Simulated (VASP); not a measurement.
# Be3ZnSe4 (Im-3m) in VASP: notebook

The runs below take Be3ZnSe4 through single point, relaxation of cell and atoms, with PBE.

Everything below comes from runs of VASP 6.6.1. Logs are shortened: lines on timing, memory, paths and dates and some standing lists are left out, and cuts for length are marked.

## 1. The cell of the first run

Symmetry: Im-3m, No. 229, cubic system. The conventional cell has a = 6.342 Å, b = 6.342 Å, c = 6.342 Å, α = 90.00°, β = 90.00°, γ = 90.00°. Within 3.6 Å of Be (site symmetry 4/mmm) lie 8 Se at 2.75 Å and 4 Be at 3.17 Å and 2 Zn at 3.17 Å. Zn (site symmetry m-3m) has 8 Se at 2.75 Å and 6 Be at 3.17 Å within 3.6 Å. Within 3.6 Å of Se (site symmetry -3m) lie 6 Be at 2.75 Å and 2 Zn at 2.75 Å and 6 Se at 3.17 Å.

The cell was generated, and may not be a known phase.

## 2. Single point, PBE

INCAR reads:

```
ALGO = Normal
EDIFF = 1E-6
ENCUT = 600
GGA = PE
GGA_COMPAT = False
ISIF = 2
ISMEAR = 0
LASPH = True
LCHARG = False
LREAL = False
LWAVE = False
NBANDS = 31
NELM = 120
PREC = Accurate
SIGMA = 0.15
```

KPOINTS reads:

```
k-points
0
Gamma
  3 3 3
```

POSCAR reads:

```
Be3ZnSe4
1.0
   -3.1710995629      3.1710995629      3.1710995629
    3.1710995629     -3.1710995629      3.1710995629
    3.1710995629      3.1710995629     -3.1710995629
Be Zn Se
3 1 4
Direct
    0.0000000000      0.5000000000      0.5000000000
    0.5000000000      0.0000000000      0.5000000000
    0.5000000000      0.5000000000      0.0000000000
    0.0000000000      0.0000000000      0.0000000000
    0.5000000000      0.5000000000      0.5000000000
    0.0000000000      0.0000000000      0.5000000000
    0.0000000000      0.5000000000      0.0000000000
    0.5000000000      0.0000000000      0.0000000000
```

Potentials or basis: VASP PAW PBE potentials, release 64 (Be, Zn, Se).

Launch:

```
cat potpaw_PBE.64/Be/POTCAR potpaw_PBE.64/Zn/POTCAR potpaw_PBE.64/Se/POTCAR > POTCAR
mpirun -np 1 vasp_std > vasp.out
```

OUTCAR:

```text
EDIFF = 1E-6
   ENCUT = 600
   GGA = PE
   ISIF = 2
   ISMEAR = 0
   LASPH = True
   LREAL = False
   NELM = 120
   PREC = Accurate

 ion  position               nearest neighbor table
   1  0.000  0.500  0.500-
   2  0.500  0.000  0.500-
   3  0.500  0.500  0.000-
   4  0.000  0.000  0.000-   5 2.75   6 2.75   7 2.75   8 2.75   6 2.75   7 2.75   8 2.75   5 2.75

   5  0.500  0.500  0.500-   4 2.75   4 2.75
   6  0.000  0.000  0.500-   4 2.75   4 2.75
   7  0.000  0.500  0.000-   4 2.75   4 2.75
   8  0.500  0.000  0.000-   4 2.75   4 2.75

  LATTYP: Found a body centered cubic cell.
 ALAT       =     6.3421991258

  Lattice vectors:

 A1 = (  -3.1710995629,   3.1710995629,   3.1710995629)
 A2 = (   3.1710995629,  -3.1710995629,   3.1710995629)
 A3 = (   3.1710995629,   3.1710995629,  -3.1710995629)

Analysis of symmetry for initial positions (statically):
=====================================================================
 Subroutine PRICEL returns:
 Original cell was already a primitive cell.

 Routine SETGRP: Setting up the symmetry group for a
 body centered cubic supercell.

 Subroutine GETGRP returns: Found 48 space group operations
 (whereof 48 operations were pure point group operations)
 out of a pool of 48 trial point group operations.

The static configuration has the point symmetry O_h .

Analysis of symmetry for dynamics (positions and initial velocities):
=====================================================================
 Subroutine PRICEL returns:
 Original cell was already a primitive cell.

 Routine SETGRP: Setting up the symmetry group for a
 body centered cubic supercell.

 Subroutine GETGRP returns: Found 48 space group operations
 (whereof 48 operations were pure point group operations)
 out of a pool of 48 trial point group operations.

The dynamic configuration has the point symmetry O_h .

 Subroutine INISYM returns: Found 48 space group operations
 (whereof 48 operations are pure point group operations),
 and found     1 'primitive' translations

----------------------------------------------------------------------------------------

                                     Primitive cell

  volume of cell :     127.5527

  direct lattice vectors                    reciprocal lattice vectors
    -3.171099563  3.171099563  3.171099563     0.000000000  0.157674015  0.157674015
     3.171099563 -3.171099563  3.171099563     0.157674015  0.000000000  0.157674015
     3.171099563  3.171099563 -3.171099563     0.157674015  0.157674015  0.000000000

  length of vectors
     5.492505559  5.492505559  5.492505559     0.222984730  0.222984730  0.222984730

  position of ions in fractional coordinates (direct lattice)
     0.000000000  0.500000000  0.500000000
     0.500000000  0.000000000  0.500000000
     0.500000000  0.500000000  0.000000000
     0.000000000  0.000000000  0.000000000
     0.500000000  0.500000000  0.500000000
     0.000000000  0.000000000  0.500000000
     0.000000000  0.500000000  0.000000000
     0.500000000  0.000000000  0.000000000

  ion indices of the primitive-cell ions
   primitive index   ion index
                 1           1
                 2           2
                 3           3
                 4           4
                 5           5
                 6           6
                 7           7
                 8           8

----------------------------------------------------------------------------------------

 KPOINTS: k-points

Automatic generation of k-mesh.
 Grid dimensions read from file:
 generate k-points for:    3    3    3

 Generating k-lattice:

  Cartesian coordinates                     Fractional coordinates (reciprocal lattice)
     0.000000000  0.052558005  0.052558005     0.333333333  0.000000000  0.000000000
     0.052558005  0.000000000  0.052558005     0.000000000  0.333333333  0.000000000
     0.052558005  0.052558005  0.000000000     0.000000000  0.000000000  0.333333333

  Length of vectors
     0.074328243  0.074328243  0.074328243

  Shift w.r.t. Gamma in fractional coordinates (k-lattice)
     0.000000000  0.000000000  0.000000000

 Subroutine IBZKPT returns following result:
 ===========================================

 Found      4 irreducible k-points:

 Following reciprocal coordinates:
            Coordinates               Weight
  0.000000  0.000000  0.000000      1.000000
  0.333333  0.000000  0.000000     12.000000
  0.333333  0.333333  0.000000      8.000000
 -0.333333  0.333333  0.333333      6.000000
   k-points           NKPTS =      4   k-points in BZ     NKDIM =      4   number of bands    NBANDS=     31
   number of dos      NEDOS =    301   number of ions     NIONS =      8
   total plane-waves  NPLWV = 110592
   dimension x,y,z NGX =    48 NGY =   48 NGZ =   48
   dimension x,y,z NGXF=    96 NGYF=   96 NGZF=   96
   ions per type =               3   1   4
   NGX,Y,Z   is equivalent  to a cutoff of  14.53, 14.53, 14.53 a.u.
   NGXF,Y,Z  is equivalent  to a cutoff of  29.06, 29.06, 29.06 a.u.
 SYSTEM =  unknown system
   PREC   = accura    normal or accurate (medium, high low for compatibility)
   ISTART =      0    job   : 0-new  1-cont  2-samecut
   ICHARG =      2    charge: 1-file 2-atom 10-const
   ISPIN  =      1    spin polarized calculation?
   LNONCOLLINEAR =      F non collinear calculations
   LSORBIT =      F    spin-orbit coupling
   LASPH  =      T    aspherical Exc in radial PAW
   ENCUT  =  600.0 eV  44.10 Ry    6.64 a.u.  10.97 10.97 10.97*2*pi/ulx,y,z
   NELM   =    120;   NELMIN=  2; NELMDL= -5     # of ELM steps
   EDIFF  = 0.1E-05   stopping-criterion for ELM
   LREAL  =      F    real-space projection
   EDIFFG = 0.1E-04   stopping-criterion for IOM
   NSW    =      0    number of steps for IOM
   IBRION =     -1    ionic relax: 0-MD 1-quasi-New 2-CG
   NFREE  =      0    steps in history (QN), initial steepest desc. (CG)
   ISIF   =      2    stress and relaxation
   ISYM   =      2    0-nonsym 1-usesym 2-fastsym
   POTIM  = 0.5000    time-step for ionic-motion
   TEBEG  =    0.0;   TEEND  =   0.0 temperature during run
   PSTRESS=    0.0 pullay stress
   NELECT =      42.0000    total number of electrons
   NUPDOWN=      -1.0000    fix difference up-down
   EMIN   =  10.00;   EMAX   =-10.00  energy-range for DOS
   EFERMI =   0.00;   METHOD = LEGACY
   ISMEAR =     0;   SIGMA  =   0.15  broadening in eV -4-tet -1-fermi 0-gaus
   EFERMI_NEDOS =   21; number of points for ismear=-14 and -15
   IALGO  =     38    algorithm
   IMIX   =      4    mixing-type and parameters
     AMIX     =   0.40;   BMIX     =  1.00
     AMIX_MAG =   1.60;   BMIX_MAG =  1.00
  volume/ion in A,a.u.               =      15.94       107.60
  Fermi-wavevector in a.u.,A,eV,Ry     =   1.130476  2.136290 17.387922  1.277976
  Thomas-Fermi vector in A             =   2.267173
   LORBIT       =      0    0 simple, 1 ext, 2 COOP (PROOUT), +10 PAW based schemes
   GGA     = PE    functional components
   LHFCALC =     F    Hartree Fock is set to
   AEXX    =    0.0000 exact exchange contribution
   IVDW    =     0    specifies the selected vdW correction
   LEPSILON=     F    determine dielectric tensor
   LRPA    =     F    only Hartree local field effects (RPA)
 non-spin polarized calculation
 Gauss-broadening in eV      SIGMA  =   0.15
  energy-cutoff  :      600.00
  volume of cell :      127.55
 maximum number of plane-waves:      4297
 NGX is ok and might be reduce to    48

 number of electron      42.0000005 magnetization

 Free energy of the ion-electron system (eV)
  ---------------------------------------------------
  ext. energy  EPLUGINS =         0.00000000
  ---------------------------------------------------
  free energy    TOTEN  =       -22.73871785 eV

  energy without entropy =      -22.67372595  energy(sigma->0) =      -22.70622190

 E-fermi :   5.3668     XC(G=0): -10.4929

 val. band max:        5.3176341991   @ k =   0.3333   0.0000   0.0000
 cond. band min:       5.5615855510   @ k =   0.0000   0.0000   0.0000
 fundamental gap:      0.2439513519
 Fermi energy:         5.3667509941

 k-point     1 :       0.0000    0.0000    0.0000
  band No.  band energies     occupation
      1      -9.9375      2.00000
      2      -7.2021      2.00000
      3      -7.2021      2.00000
      4      -7.2021      2.00000
      5      -1.5312      2.00000
      6      -1.5312      2.00000
      7      -1.3756      2.00000
      8      -1.3756      2.00000
      9      -1.3756      2.00000
     10      -0.5250      2.00000
     11      -0.5250      2.00000
     12      -0.5250      2.00000
     13      -0.5153      2.00000
     14      -0.5153      2.00000
     15      -0.5153      2.00000
     16       3.1599      2.00000
     17       3.8055      2.00000
     18       3.8055      2.00000
     19       4.0971      2.00000
     20       4.0971      2.00000
     21       4.0971      2.00000
     22       5.5616      0.06622
     23       6.5343      0.00000
     24       6.6757      0.00000
     25       6.6757      0.00000
     26      10.8246      0.00000
     27      10.8246      0.00000
     28      12.0536      0.00000
     29      12.0548      0.00000
     30      12.0579      0.00000
     31      12.2293      0.00000

 k-point     2 :       0.3333    0.0000    0.0000
  band No.  band energies     occupation
      1      -9.3802      2.00000
      2      -8.0337      2.00000
      3      -7.3754      2.00000
      4      -7.3317      2.00000
      5      -1.8228      2.00000
      6      -1.6853      2.00000
      7      -1.6291      2.00000
      8      -1.5787      2.00000
      9      -1.3806      2.00000
     10      -0.7956      2.00000
     11      -0.5866      2.00000
     12      -0.0841      2.00000
     13       0.2841      2.00000
     14       0.9467      2.00000
     15       1.1014      2.00000
     16       1.6071      2.00000
     17       2.3465      2.00000
     18       4.5128      2.00000
     19       4.6227      2.00000
     20       4.7378      2.00000
     21       5.2142      1.84961
     22       5.3176      1.35669
     23       6.0374      0.00000
     24       6.2523      0.00000
     25       8.0522      0.00000
     26       8.8522      0.00000
     27       9.3072      0.00000
     28      10.5284      0.00000
     29      10.5751      0.00000
     30      10.7829      0.00000
     31      11.5827      0.00000

 k-point     3 :       0.3333    0.3333    0.0000
  band No.  band energies     occupation
      1      -8.4636      2.00000
      2      -8.4071      2.00000
      3      -8.4071      2.00000
      4      -7.1515      2.00000
      5      -1.7011      2.00000
      6      -1.7011      2.00000
      7      -1.6548      2.00000
      8      -1.6548      2.00000
      9      -1.6281      2.00000
     10      -0.5689      2.00000
     11      -0.3055      2.00000
     12      -0.3055      2.00000
     13       0.6407      2.00000
     14       1.6825      2.00000
     15       1.6825      2.00000
     16       2.7162      2.00000
     17       2.8028      2.00000
     18       2.8028      2.00000
     19       3.4849      2.00000
     20       3.6762      2.00000
     21       3.6762      2.00000
     22       6.9774      0.00000
     23       7.7079      0.00000
     24       7.7079      0.00000
     25       8.7268      0.00000
     26       8.8632      0.00000
     27       8.8632      0.00000
     28       9.4515      0.00000
     29       9.9095      0.00000
     30       9.9095      0.00000
     31      10.6442      0.00000

 k-point     4 :      -0.3333    0.3333    0.3333
  band No.  band energies     occupation
      1      -8.9595      2.00000
      2      -8.2312      2.00000
      3      -8.2312      2.00000
      4      -6.3634      2.00000
      5      -2.2895      2.00000
      6      -2.2442      2.00000
      7      -1.7636      2.00000
      8      -1.7330      2.00000
      9      -1.7330      2.00000
     10      -1.6181      2.00000
     11      -1.1210      2.00000
     12      -0.7914      2.00000
     13       1.0076      2.00000
     14       1.0076      2.00000
     15       2.7827      2.00000
     16       3.4205      2.00000
     17       3.4205      2.00000
     18       4.6954      2.00000
     19       5.2343      1.78818
     20       5.2343      1.78818
     21       5.9281      0.00000
     22       6.0348      0.00000
     23       7.0036      0.00000
     24       7.0036      0.00000
     25       7.6325      0.00000
     26       7.6849      0.00000
     27       7.9066      0.00000
     28       9.0754      0.00000
     29       9.7992      0.00000
     30       9.7992      0.00000
     31      10.8001      0.00000

------------------------ aborting loop because EDIFF is reached ----------------------------------------

  FORCE on cell =-STRESS in cart. coord.  units (eV):
  Direction    XX          YY          ZZ          XY          YZ          ZX
  --------------------------------------------------------------------------------------
  -------------------------------------------------------------------------------------
  Total       -0.4208093     -0.4208093     -0.4208093     -0.0000000     -0.0000000      0.0000000
  in kB       -5.2857454     -5.2857454     -5.2857454     -0.0000000     -0.0000000      0.0000000
  external PRESSURE =      -5.2857454 kB  Pullay stress =       0.0000000 kB

 VOLUME and BASIS-vectors are now :
 -----------------------------------------------------------------------------
  energy-cutoff  :      600.00
  volume of cell :      127.55
      direct lattice vectors                 reciprocal lattice vectors
    -3.171099563  3.171099563  3.171099563     0.000000000  0.157674015  0.157674015
     3.171099563 -3.171099563  3.171099563     0.157674015  0.000000000  0.157674015
     3.171099563  3.171099563 -3.171099563     0.157674015  0.157674015  0.000000000

 POSITION                                       TOTAL-FORCE (eV/Angst)
 -----------------------------------------------------------------------------------
      3.17110      0.00000      0.00000        -0.000000      0.000000      0.000000
      0.00000      3.17110      0.00000        -0.000000      0.000000     -0.000000
      0.00000      0.00000      3.17110         0.000000      0.000000     -0.000000
      0.00000      0.00000      0.00000         0.000000      0.000000     -0.000000
      1.58555      1.58555      1.58555        -0.000000     -0.000000      0.000000
      1.58555      1.58555     -1.58555        -0.000000     -0.000000      0.000000
      1.58555     -1.58555      1.58555        -0.000000      0.000000     -0.000000
     -1.58555      1.58555      1.58555         0.000000      0.000000     -0.000000
 -----------------------------------------------------------------------------------
    total drift:                                0.000000      0.000000     -0.000000

  FREE ENERGIE OF THE ION-ELECTRON SYSTEM (eV)
  ---------------------------------------------------
  free  energy   TOTEN  =       -22.7387178548 eV

  energy  without entropy=      -22.6737259532  energy(sigma->0) =      -22.70622190
```

Run time: 30 s. Hardware: 1 thread of Intel Xeon 8259CL, shared host; peak memory 0.31 GiB.

Results:

| Property | Result |
| --- | --- |
| Free energy | -22.7387 eV |
| Pressure | -0.5 GPa |
| Band gap on the k mesh | zero (bands 21 and 22 overlap by 0.61 eV) |

Caveat: the k points lie up to 0.47 Å⁻¹ apart, too coarse for converged energies and pressures of a metal; semilocal functionals underestimate gaps, and a narrow one can read as zero.

## 3. Relaxation of cell and atoms, PBE

This run uses another cell than the first one, of 20.71 Å³/atom.

INCAR reads:

```
PREC = Accurate
ENCUT = 600
EDIFF = 1E-7
ISMEAR = 0
SIGMA = 0.15
LREAL = False
LASPH = True
NELM = 120
ALGO = Normal
ISIF = 3
LWAVE = False
LCHARG = False
GGA = PE
IBRION = 2
NSW = 36
EDIFFG = -0.08
GGA_COMPAT = False
NELMIN = 4
```

KPOINTS reads:

```
Automatic mesh
0
Gamma
  3 3 3
```

POSCAR: that of step 2 with these lines changed.

```diff
@@ -2,5 +2,5 @@
 1.0
-   -3.1710995629      3.1710995629      3.1710995629
-    3.1710995629     -3.1710995629      3.1710995629
-    3.1710995629      3.1710995629     -3.1710995629
+   -3.4598829000      3.4598829000      3.4598829000
+    3.4598829000     -3.4598829000      3.4598829000
+    3.4598829000      3.4598829000     -3.4598829000
 Be Zn Se
```

Potentials or basis: VASP PAW PBE potentials, release 64 (Be, Zn, Se).

Launch:

```
cat potpaw_PBE.64/Be/POTCAR potpaw_PBE.64/Zn/POTCAR potpaw_PBE.64/Se/POTCAR > POTCAR
mpirun -np 1 vasp_std > vasp.out
```

Run time: 68 s. Hardware: 1 thread of Intel Xeon 8481C, shared host; peak memory 0.35 GiB.

The run converged. Its results:

| Item | Value |
| --- | --- |
| Free energy | -22.7403 eV |
| Relaxed volume | 15.99 Å³/atom |
| Relaxed cell | a = 5.498 Å, b = 5.498 Å, c = 5.498 Å, α = 109.47°, β = 109.47°, γ = 109.47° |
| Space group after relaxing (to 0.1 Å) | Im-3m (No. 229) |
| Energy gained by relaxing | 212.1 meV/atom |
| Ionic steps | 3 |
| Pressure after relaxing | -0.7 GPa |
| Band gap on the k mesh | zero (bands 21 and 22 overlap by 0.60 eV) |

The path:
```tsv
step	energy change (eV)	largest force (eV/Å)	pressure (GPa)	volume (Å³)
1	0.0000	0.0000	-11.17	165.67
2	-1.6285	0.0000	-3.13	133.42
3	-1.6971	0.0000	-0.73	127.93
```

Final structure:
```yaml
crystal:
  lattice:
    - [-3.17423, 3.17423, 3.17423]
    - [3.17423, -3.17423, 3.17423]
    - [3.17423, 3.17423, -3.17423]
  atoms:
    - { symbol: Be, position: [0.00000, 0.50000, 0.50000] }
    - { symbol: Be, position: [0.50000, 0.00000, 0.50000] }
    - { symbol: Be, position: [0.50000, 0.50000, 0.00000] }
    - { symbol: Zn, position: [0.00000, 0.00000, 0.00000] }
    - { symbol: Se, position: [0.50000, 0.50000, 0.50000] }
    - { symbol: Se, position: [0.00000, 0.00000, 0.50000] }
    - { symbol: Se, position: [0.00000, 0.50000, 0.00000] }
    - { symbol: Se, position: [0.50000, 0.00000, 0.00000] }
```

Levels at points of the mesh, in eV from the Fermi level:
```
           k point  band 17  band 18  band 19  band 20  band 21  band 22  band 23  band 24  band 25  band 26
(0.00, 0.00, 0.00)    -1.56    -1.56    -1.27    -1.27    -1.27     0.18     1.16     1.30     1.30     5.46
```

Caveat: the k points lie up to 0.47 Å⁻¹ apart in the final cell, too coarse for converged energies and pressures of a metal; the volume moved by over 15 % at a fixed basis, so the end points are rough; semilocal functionals underestimate gaps, and a narrow one can read as zero.

The gap in the log of VASP goes by the Fermi energy; the results here count the filled bands.